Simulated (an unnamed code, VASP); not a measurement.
# Mo8S15O: VASP beside the unnamed code

```xyz
24
Lattice="6.3380 0.0000 0.0000 -3.1690 5.4889 0.0000 0.0000 0.0000 12.3240" Properties=species:S:1:pos:R:3 pbc="T T T"
Mo    0.0000    1.8296    3.0810
Mo   -1.5845    4.5741    3.0810
Mo    3.1690    1.8296    3.0810
Mo    1.5845    4.5741    3.0810
Mo    1.5845    0.9148    9.2430
Mo    0.0000    3.6592    9.2430
Mo    4.7535    0.9148    9.2430
Mo    3.1690    3.6592    9.2430
O     0.0000    1.8296    7.6779
S    -1.5845    4.5741    7.6779
S     3.1690    1.8296    7.6779
S     1.5845    4.5741    7.6779
S     1.5845    0.9148    1.5159
S     0.0000    3.6592    1.5159
S     4.7535    0.9148    1.5159
S     3.1690    3.6592    1.5159
S     0.0000    1.8296   10.8081
S    -1.5845    4.5741   10.8081
S     3.1690    1.8296   10.8081
S     1.5845    4.5741   10.8081
S     1.5845    0.9148    4.6461
S     0.0000    3.6592    4.6461
S     4.7535    0.9148    4.6461
S     3.1690    3.6592    4.6461
```

Alike in both runs: task electric field gradients; functional PBE; k mesh 4 × 4 × 2; occupations fermi-dirac, width 0.01 eV; no spin polarisation.

|  | VASP | unnamed code |
| --- | --- | --- |
| version | VASP 6.6.1 | unnamed code |
| potentials or method | VASP PAW PBE potentials, release 64 (Mo_sv, O, S) | plane-wave PAW, scalar-relativistic |
| plane-wave cutoff (eV) | 520 | 420 |
| valence electrons in the cell | 208 | 208 |

```csv
,VASP,unnamed code,unnamed code less VASP
gap on the k mesh at the Fermi level (eV),0.88,0.87,-0.014
pressure (GPa),-1.0,-0.9,+0.10
"traceless stress, the component that is largest in VASP (GPa)",-0.20,-0.18,+0.023
rms of the force components (eV/Å),0.652,0.657,+0.0051
size of Vzz on the site where it differs most (V/Å²),78.6,75.1,-3.42
```

Atom by atom the forces differ by 0.007 eV/Å (rms over components).

Run times:

|  | VASP | unnamed code |
| --- | --- | --- |
| wall time | not given | 54 s |
| run on | 1 MPI rank | 1 thread |
| processor | AMD EPYC 7R13 (Zen 3) | Arm Neoverse V2 |
| GPUs | 1 NVIDIA H100 GPU | none |
| launch command | `mpirun -np 1 vasp_std > vasp.out` | `dft run input.yaml --threads 1 --pin off --max-ram 3072MiB --backend cpu --events-out ev --progress --plain --runs-dir out` |

Each time is that of a single run on a host shared with other jobs, which can slow it. A time includes anything else that the run computed. The unnamed code was a development build. These times show the scale of the cost.
